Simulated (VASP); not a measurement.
A run of VASP 6.6.1 is set up as follows.

File INCAR:

```
SYSTEM = PrHRh3
ALGO     = Normal         ! electronic algorithm
EDIFF    = 1E-6           ! SCF threshold, eV
ENCUT    = 500            ! plane-wave cutoff, eV
GGA      = PE             ! functional
GGA_COMPAT= .FALSE.      
ISIF     = 2              ! what is computed and relaxed
ISMEAR   = 0              ! smearing method
LASPH    = .TRUE.         ! aspherical terms in the spheres
LCHARG   = .TRUE.         ! write CHGCAR
LELF     = .TRUE.         ! ELF
LMAXMIX  = 6              ! l up to which the mixer works
LREAL    = .FALSE.        ! projectors in reciprocal space
LVHAR    = .TRUE.       
LWAVE    = .FALSE.        ! write WAVECAR
NBANDS   = 36             ! bands
NELM     = 200            ! most SCF steps
PREC     = Accurate       ! precision mode
SIGMA    = 0.2            ! smearing width, eV
```

KPOINTS

```
k-points
0
G
  4 4 4
  0 0 0
```

The input POSCAR:

```
PrHRh3
1.0
    4.1630232957      0.0000000000      0.0000000000
    0.0000000000      4.1630232957      0.0000000000
    0.0000000000      0.0000000000      4.1680536339
Pr H Rh
1 1 3
Direct
    0.5000000000      0.5000000000      0.5000000000
    0.0000000000      0.0000000000      0.0000000000
    0.0000000000      0.0000000000      0.5000000000
    0.5000000000      0.0000000000      0.0000000000
    0.0000000000      0.5000000000      0.0000000000
```

Potentials or basis: VASP PAW PBE potentials, release 64 (Pr_3, H, Rh_pv), 4f in core.

Launch:

```sh
$ cat potpaw_PBE.64/Pr_3/POTCAR potpaw_PBE.64/H/POTCAR potpaw_PBE.64/Rh_pv/POTCAR > POTCAR
$ mpirun -np 1 vasp_std > vasp.out
```

(1) What does it give for the pressure?

(2) Predict the band gap on the k mesh.

## Answers

(1) 0.2 GPa.

(2) zero (an odd number of electrons rules out a gap without spin polarisation).

Caveat: the k points lie up to 0.38 Å⁻¹ apart, too coarse for converged energies and pressures of a metal; spin-orbit coupling is left out, which moves the levels of the heavy elements; the 4f electrons are frozen in the core, so they carry no moment and show no levels.

Timing: the PBE single point behind this (5 atoms in its input) took 18 s on one MPI rank of Intel Xeon 6975P-C (Granite Rapids). The host was shared, so the time is rough.
